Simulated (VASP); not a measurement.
# Ba (Im-3m) in VASP: further runs

Runs on Ba. Level: r2SCAN. Tasks: relaxation of cell and atoms.

Everything below comes from runs of VASP 6.6.1. Logs are shortened: lines on timing, memory, paths and dates and some standing lists are left out, and cuts for length are marked.

## Step 1: The cell of the first run

It takes space group Im-3m (No. 229, cubic). Conventional cell: a = 5.025 Å, b = 5.025 Å, c = 5.025 Å, α = 90.00°, β = 90.00°, γ = 90.00°. Ba (site symmetry m-3m) has 14 Ba at 4.35 to 5.03 Å within 5.7 Å.

## Step 2: Relaxation of cell and atoms, r2SCAN

The input, POSCAR:

```
Ba
1.0
   -2.5125000000      2.5125000000      2.5125000000
    2.5125000000     -2.5125000000      2.5125000000
    2.5125000000      2.5125000000     -2.5125000000
Ba
1
Direct
    0.0000000000      0.0000000000      0.0000000000
```

The input, INCAR.step1:

```
SYSTEM = Ba
PREC = Accurate ; ENCUT = 600
ISMEAR = 0 ; SIGMA = 0.1
LREAL = .FALSE. ; LASPH = .TRUE.
NELM = 100 ; GGA = PE
ALGO = Normal ; EDIFF = 1E-4
LWAVE = .TRUE. ; LCHARG = .FALSE.
```

The input, INCAR.step2:

```
SYSTEM = Ba
PREC = Accurate ; ENCUT = 600
EDIFF = 1E-6 ; ISMEAR = 0
SIGMA = 0.1 ; LREAL = .FALSE.
LASPH = .TRUE. ; NELM = 100
ALGO = Normal ; ISIF = 3
LWAVE = .FALSE. ; LCHARG = .FALSE.
METAGGA = R2SCAN ; LMIXTAU = .TRUE.
IBRION = 2 ; NSW = 100
EDIFFG = -0.002 ; ISTART = 1
```

The input, KPOINTS:

```
Automatic mesh
0
G
  12 12 12
  0 0 0
```

Potentials or basis: VASP PAW PBE potentials, release 64 (Ba_sv).

Started as:

```sh
cat potpaw_PBE.64/Ba_sv/POTCAR > POTCAR
cp INCAR.step1 INCAR
mpirun -np 1 vasp_std > vasp.out
cp INCAR.step2 INCAR
mpirun -np 1 vasp_std > vasp.out
```

OUTCAR:

```text
SYSTEM = Ba
   PREC = Accurate
   ENCUT = 600
   EDIFF = 1E-6
   ISMEAR = 0
   LREAL = .FALSE.
   LASPH = .TRUE.
   NELM = 100
   ISIF = 3
   METAGGA = R2SCAN
   IBRION = 2
   NSW = 100
   EDIFFG = -0.002
   ISTART = 1

 ion  position               nearest neighbor table
   1  0.000  0.000  0.000-

  LATTYP: Found a body centered cubic cell.
 ALAT       =     5.0250000000

  Lattice vectors:

 A1 = (  -2.5125000000,   2.5125000000,   2.5125000000)
 A2 = (   2.5125000000,  -2.5125000000,   2.5125000000)
 A3 = (   2.5125000000,   2.5125000000,  -2.5125000000)

Analysis of symmetry for initial positions (statically):
=====================================================================
 Subroutine PRICEL returns:
 Original cell was already a primitive cell.

 Routine SETGRP: Setting up the symmetry group for a
 body centered cubic supercell.

 Subroutine GETGRP returns: Found 48 space group operations
 (whereof 48 operations were pure point group operations)
 out of a pool of 48 trial point group operations.

The static configuration has the point symmetry O_h .

Analysis of symmetry for dynamics (positions and initial velocities):
=====================================================================
 Subroutine PRICEL returns:
 Original cell was already a primitive cell.

 Routine SETGRP: Setting up the symmetry group for a
 body centered cubic supercell.

 Subroutine GETGRP returns: Found 48 space group operations
 (whereof 48 operations were pure point group operations)
 out of a pool of 48 trial point group operations.

The dynamic configuration has the point symmetry O_h .

 Subroutine INISYM returns: Found 48 space group operations
 (whereof 48 operations are pure point group operations),
 and found     1 'primitive' translations

----------------------------------------------------------------------------------------

                                     Primitive cell

  volume of cell :      63.4422

  direct lattice vectors                    reciprocal lattice vectors
    -2.512500000  2.512500000  2.512500000     0.000000000  0.199004975  0.199004975
     2.512500000 -2.512500000  2.512500000     0.199004975  0.000000000  0.199004975
     2.512500000  2.512500000 -2.512500000     0.199004975  0.199004975  0.000000000

  length of vectors
     4.351777654  4.351777654  4.351777654     0.281435535  0.281435535  0.281435535

  position of ions in fractional coordinates (direct lattice)
     0.000000000  0.000000000  0.000000000

  ion indices of the primitive-cell ions
   primitive index   ion index
                 1           1

----------------------------------------------------------------------------------------

 KPOINTS: Automatic mesh

Automatic generation of k-mesh.
 Grid dimensions read from file:
 generate k-points for:   12   12   12

 Generating k-lattice:

  Cartesian coordinates                     Fractional coordinates (reciprocal lattice)
     0.000000000  0.016583748  0.016583748     0.083333333  0.000000000  0.000000000
     0.016583748  0.000000000  0.016583748     0.000000000  0.083333333  0.000000000
     0.016583748  0.016583748  0.000000000     0.000000000  0.000000000  0.083333333

  Length of vectors
     0.023452961  0.023452961  0.023452961

  Shift w.r.t. Gamma in fractional coordinates (k-lattice)
     0.000000000  0.000000000  0.000000000

 Subroutine IBZKPT returns following result:
 ===========================================

 Found     72 irreducible k-points:

 Following reciprocal coordinates:
            Coordinates               Weight
  0.000000  0.000000  0.000000      1.000000
  0.083333  0.000000  0.000000     12.000000
  0.166667  0.000000  0.000000     12.000000
  0.250000  0.000000  0.000000     12.000000
  0.333333  0.000000  0.000000     12.000000
  0.416667  0.000000  0.000000     12.000000
[... 16 lines left out ...]
  0.333333  0.083333  0.083333     24.000000
  0.416667  0.083333  0.083333     12.000000
 [... further k-points ...]
   k-points           NKPTS =     72   k-points in BZ     NKDIM =     72   number of bands    NBANDS=      9
   number of dos      NEDOS =    301   number of ions     NIONS =      1
   total plane-waves  NPLWV =  46656
   dimension x,y,z NGX =    36 NGY =   36 NGZ =   36
   dimension x,y,z NGXF=    72 NGYF=   72 NGZF=   72
   ions per type =               1
   NGX,Y,Z   is equivalent  to a cutoff of  13.75, 13.75, 13.75 a.u.
   NGXF,Y,Z  is equivalent  to a cutoff of  27.51, 27.51, 27.51 a.u.
 SYSTEM =  Ba
   PREC   = accura    normal or accurate (medium, high low for compatibility)
   ISTART =      1    job   : 0-new  1-cont  2-samecut
   ICHARG =      0    charge: 1-file 2-atom 10-const
   ISPIN  =      1    spin polarized calculation?
   LNONCOLLINEAR =      F non collinear calculations
   LSORBIT =      F    spin-orbit coupling
   LASPH  =      T    aspherical Exc in radial PAW
   ENCUT  =  600.0 eV  44.10 Ry    6.64 a.u.   8.69  8.69  8.69*2*pi/ulx,y,z
   NELM   =    100;   NELMIN=  2; NELMDL=  0     # of ELM steps
   EDIFF  = 0.1E-05   stopping-criterion for ELM
   LREAL  =      F    real-space projection
   EDIFFG = -.2E-02   stopping-criterion for IOM
   NSW    =    100    number of steps for IOM
   IBRION =      2    ionic relax: 0-MD 1-quasi-New 2-CG
   NFREE  =      1    steps in history (QN), initial steepest desc. (CG)
   ISIF   =      3    stress and relaxation
   ISYM   =      2    0-nonsym 1-usesym 2-fastsym
   POTIM  = 0.5000    time-step for ionic-motion
   TEBEG  =    0.0;   TEEND  =   0.0 temperature during run
   PSTRESS=    0.0 pullay stress
   NELECT =      10.0000    total number of electrons
   NUPDOWN=      -1.0000    fix difference up-down
   EMIN   =  10.00;   EMAX   =-10.00  energy-range for DOS
   EFERMI =   0.00;   METHOD = LEGACY
   ISMEAR =     0;   SIGMA  =   0.10  broadening in eV -4-tet -1-fermi 0-gaus
   EFERMI_NEDOS =   21; number of points for ismear=-14 and -15
   IALGO  =     38    algorithm
   IMIX   =      4    mixing-type and parameters
     AMIX     =   0.40;   BMIX     =  1.00
     AMIX_MAG =   1.60;   BMIX_MAG =  1.00
  volume/ion in A,a.u.               =      63.44       428.13
  Fermi-wavevector in a.u.,A,eV,Ry     =   0.884332  1.671146 10.640347  0.782043
  Thomas-Fermi vector in A             =   2.005218
   LORBIT       =      0    0 simple, 1 ext, 2 COOP (PROOUT), +10 PAW based schemes
   METAGGA = R2SCAN    functional components
   LHFCALC =     F    Hartree Fock is set to
   AEXX    =    0.0000 exact exchange contribution
   IVDW    =     0    specifies the selected vdW correction
   LEPSILON=     F    determine dielectric tensor
   LRPA    =     F    only Hartree local field effects (RPA)
 conjugate gradient relaxation of ions
 non-spin polarized calculation
 Gauss-broadening in eV      SIGMA  =   0.10
  energy-cutoff  :      600.00
  volume of cell :       63.44
 maximum number of plane-waves:      2154
   NGX = 17   NGY = 17   NGZ = 17

--------------------------------------- Ionic step        1  -------------------------------------------

 number of electron      10.0000001 magnetization

 Free energy of the ion-electron system (eV)
  ---------------------------------------------------
  ext. energy  EPLUGINS =         0.00000000
  ---------------------------------------------------
  free energy    TOTEN  =       -26.43445387 eV

  energy without entropy =      -26.42883000  energy(sigma->0) =      -26.43164194

------------------------ aborting loop because EDIFF is reached ----------------------------------------

  FORCE on cell =-STRESS in cart. coord.  units (eV):
  Direction    XX          YY          ZZ          XY          YZ          ZX
  --------------------------------------------------------------------------------------
  -------------------------------------------------------------------------------------
  Total        0.1012446      0.1012446      0.1012446     -0.0000000      0.0000000     -0.0000000
  in kB        2.5568449      2.5568449      2.5568449     -0.0000000      0.0000000     -0.0000000
  external PRESSURE =       2.5568449 kB  Pullay stress =       0.0000000 kB

 VOLUME and BASIS-vectors are now :
 -----------------------------------------------------------------------------
  energy-cutoff  :      600.00
  volume of cell :       63.44
      direct lattice vectors                 reciprocal lattice vectors
    -2.512500000  2.512500000  2.512500000     0.000000000  0.199004975  0.199004975
     2.512500000 -2.512500000  2.512500000     0.199004975  0.000000000  0.199004975
     2.512500000  2.512500000 -2.512500000     0.199004975  0.199004975  0.000000000
[... 141 lines left out ...]
 POSITION                                       TOTAL-FORCE (eV/Angst)
 -----------------------------------------------------------------------------------
      0.00000     -0.00000      0.00000         0.000000     -0.000000      0.000000
 -----------------------------------------------------------------------------------
    total drift:                               -0.000000      0.000000      0.000000

  FREE ENERGIE OF THE ION-ELECTRON SYSTEM (eV)
  ---------------------------------------------------
  free  energy   TOTEN  =       -26.4361584820 eV

  energy  without entropy=      -26.4306620353  energy(sigma->0) =      -26.43341026

--------------------------------------- Ionic step        6  -------------------------------------------

 number of electron      10.0000000 magnetization

 Free energy of the ion-electron system (eV)
  ---------------------------------------------------
  ext. energy  EPLUGINS =         0.00000000
  ---------------------------------------------------
  free energy    TOTEN  =       -26.43615948 eV

  energy without entropy =      -26.43066718  energy(sigma->0) =      -26.43341333

 E-fermi :   1.5905     XC(G=0):  -7.6997

 val. band max:        1.5742472759   @ k =   0.2500   0.1667   0.1667
 cond. band min:       1.6097392474   @ k =  -0.4167  -0.4167   0.1667
 fundamental gap:      0.0354919715
 Fermi energy:         1.5904655580

 k-point     1 :       0.0000    0.0000    0.0000
  band No.  band energies     occupation
      1     -28.3842      2.00000
      2     -12.9354      2.00000
      3     -12.9354      2.00000
      4     -12.9354      2.00000
      5      -1.2678      2.00000
      6       3.6916      0.00000
      7       3.6916      0.00000
      8       3.6916      0.00000
      9       4.9984      0.00000

 k-point     2 :       0.0833    0.0000    0.0000
  band No.  band energies     occupation
      1     -28.3816      2.00000
      2     -12.9654      2.00000
      3     -12.9443      2.00000
      4     -12.9356      2.00000
      5      -1.1371      2.00000
      6       3.5766      0.00000
      7       3.6204      0.00000
      8       3.8216      0.00000
      9       4.8199      0.00000
[... 253 lines left out ...]
 k-point    24 :       0.4167    0.0833    0.0833
  band No.  band energies     occupation
      1     -28.3440      2.00000
      2     -13.3272      2.00000
      3     -13.0864      2.00000
      4     -12.9669      2.00000
      5       1.0192      2.00000
      6       2.3633      0.00000
      7       2.5560      0.00000
      8       5.1560      0.00000
      9       5.6047      0.00000

 [... further k-points ...]

------------------------ aborting loop because EDIFF is reached ----------------------------------------

  FORCE on cell =-STRESS in cart. coord.  units (eV):
  Direction    XX          YY          ZZ          XY          YZ          ZX
  --------------------------------------------------------------------------------------
  -------------------------------------------------------------------------------------
  Total        0.0009639      0.0009639      0.0009639     -0.0000000     -0.0000000      0.0000000
  in kB        0.0235819      0.0235819      0.0235819     -0.0000000     -0.0000000      0.0000000
  external PRESSURE =       0.0235819 kB  Pullay stress =       0.0000000 kB

 VOLUME and BASIS-vectors are now :
 -----------------------------------------------------------------------------
  energy-cutoff  :      600.00
  volume of cell :       65.49
      direct lattice vectors                 reciprocal lattice vectors
    -2.539183627  2.539183627  2.539183627     0.000000000  0.196913683  0.196913683
     2.539183627 -2.539183627  2.539183627     0.196913683  0.000000000  0.196913683
     2.539183627  2.539183627 -2.539183627     0.196913683  0.196913683  0.000000000

 POSITION                                       TOTAL-FORCE (eV/Angst)
 -----------------------------------------------------------------------------------
      0.00000      5.07837      0.00000         0.000000     -0.000000      0.000000
 -----------------------------------------------------------------------------------
    total drift:                                0.000000      0.000000     -0.000000

  FREE ENERGIE OF THE ION-ELECTRON SYSTEM (eV)
  ---------------------------------------------------
  free  energy   TOTEN  =       -26.4361594773 eV

  energy  without entropy=      -26.4306671768  energy(sigma->0) =      -26.43341333

 reached required accuracy - stopping structural energy minimisation
```

Wall time 5.6 min (1 thread of Intel Xeon 6975P-C (Granite Rapids), shared host); peak memory 0.25 GiB.

What came out:

```
Free energy                           : -26.4362 eV
Relaxed volume                        : 65.49 Å³/atom
Relaxed cell                          : a = 4.398 Å, b = 4.398 Å, c = 4.398 Å, α = 109.47°, β = 109.47°, γ = 109.47°
Space group after relaxing (to 0.1 Å) : Im-3m (No. 229)
Energy gained by relaxing             : 1.7 meV/atom
Ionic steps                           : 6
Pressure after relaxing               : 0.0 GPa
Band gap on the k mesh                : zero (bands 5 and 6 overlap by 1.10 eV)
```

The path:
```csv
step,energy change (eV),largest force (eV/Å),pressure (GPa),volume (Å³)
1,0.0000,0.0000,0.26,63.44
2,-0.0012,0.0000,0.14,64.38
3,-0.0016,0.0000,0.06,64.96
4,-0.0015,0.0000,-0.09,66.14
5,-0.0017,0.0000,0.01,65.44
6,-0.0017,0.0000,0.00,65.49
```

Final structure:
```cif
data_structure
_symmetry_space_group_name_H-M 'P 1'
_symmetry_Int_Tables_number 1
_cell_length_a 4.3980
_cell_length_b 4.3980
_cell_length_c 4.3980
_cell_angle_alpha 109.471
_cell_angle_beta 109.471
_cell_angle_gamma 109.471
_cell_volume 65.49
loop_
_atom_site_label
_atom_site_type_symbol
_atom_site_fract_x
_atom_site_fract_y
_atom_site_fract_z
_atom_site_occupancy
Ba1 Ba 0.00000 0.00000 0.00000 1
```

Caveat: the PAW data sets were made with another functional, which shifts forces and pressure a little; spin-orbit coupling is left out, which moves the levels of the heavy elements.

## Step 3: Relaxation of cell and atoms, r2SCAN

This run uses another cell than the first one, of 65.10 Å³/atom.

The input, POSCAR:

```
Ba
1.0
   -2.5342172995      2.5342172995      2.5342172995
    2.5342172995     -2.5342172995      2.5342172995
    2.5342172995      2.5342172995     -2.5342172995
Ba
1
Direct
    0.0000000000      0.0000000000      0.0000000000
```

The input, INCAR.step1:

```
SYSTEM = Ba
PREC = Accurate
ENCUT = 600
ISMEAR = -1
SIGMA = 0.15
LREAL = .False.
LASPH = .True.
NELM = 80
GGA = PE
ALGO = Normal
EDIFF = 1E-4
LWAVE = .True.
LCHARG = .False.
```

The input, INCAR.step2:

```
SYSTEM = Ba
PREC = Accurate
ENCUT = 600
EDIFF = 1E-6
ISMEAR = -1
SIGMA = 0.15
LREAL = .False.
LASPH = .True.
NELM = 80
ALGO = Normal
ISIF = 3
LWAVE = .False.
LCHARG = .False.
METAGGA = R2SCAN
LMIXTAU = .True.
IBRION = 2
NSW = 80
EDIFFG = -0.001
ISTART = 1
```

The input, KPOINTS:

```
regular mesh
0
Gamma
  12 12 12
  0 0 0
```

Potentials or basis: VASP PAW PBE potentials, release 64 (Ba_sv).

Started as:

```sh
cat potpaw_PBE.64/Ba_sv/POTCAR > POTCAR
cp INCAR.step1 INCAR
mpirun -np 1 vasp_std > vasp.out
cp INCAR.step2 INCAR
mpirun -np 1 vasp_std > vasp.out
```

Run time: 3.3 min. Hardware: 1 thread of Intel Xeon 6975P-C (Granite Rapids), shared host; peak memory 0.25 GiB.

Results (log left out):

```
Free energy                           : -26.4816 eV
Relaxed volume                        : 66.07 Å³/atom
Relaxed cell                          : a = 4.411 Å, b = 4.411 Å, c = 4.411 Å, α = 109.47°, β = 109.47°, γ = 109.47°
Space group after relaxing (to 0.1 Å) : Im-3m (No. 229)
Energy gained by relaxing             : 0.4 meV/atom
Ionic steps                           : 4
Pressure after relaxing               : 0.0 GPa
Band gap on the k mesh                : zero (bands 5 and 6 overlap by 1.08 eV)
```

Step by step:
```csv
step,energy change (eV),largest force (eV/Å),pressure (GPa),volume (Å³)
1,0.0000,0.0000,0.12,65.10
2,-0.0003,0.0000,0.07,65.57
3,-0.0003,0.0000,-0.03,66.30
4,-0.0004,0.0000,0.00,66.07
```

Final structure:
```cif
data_structure
_symmetry_space_group_name_H-M 'P 1'
_symmetry_Int_Tables_number 1
_cell_length_a 4.4110
_cell_length_b 4.4110
_cell_length_c 4.4110
_cell_angle_alpha 109.471
_cell_angle_beta 109.471
_cell_angle_gamma 109.471
_cell_volume 66.07
loop_
_atom_site_label
_atom_site_type_symbol
_atom_site_fract_x
_atom_site_fract_y
_atom_site_fract_z
_atom_site_occupancy
Ba1 Ba 0.00000 0.00000 0.00000 1
```

Levels at points of the mesh, in eV from the Fermi level:
```tsv
k point	band 1	band 2	band 3	band 4	band 5	band 6	band 7	band 8	band 9
(0.00, 0.00, 0.00)	-30.01	-14.57	-14.57	-14.57	-2.88	2.06	2.06	2.06	3.36
(0.50, 0.00, 0.00)	-29.97	-14.98	-14.70	-14.57	-0.86	0.87	1.05	3.39	3.94
(0.50, 0.50, 0.50)	-29.95	-14.85	-14.85	-14.85	-0.57	-0.57	4.44	4.44	4.44
```

Caveat: the PAW data sets were made with another functional, which shifts forces and pressure a little; spin-orbit coupling is left out, which moves the levels of the heavy elements.

The gap in the log of VASP goes by the Fermi energy; the results here count the filled bands.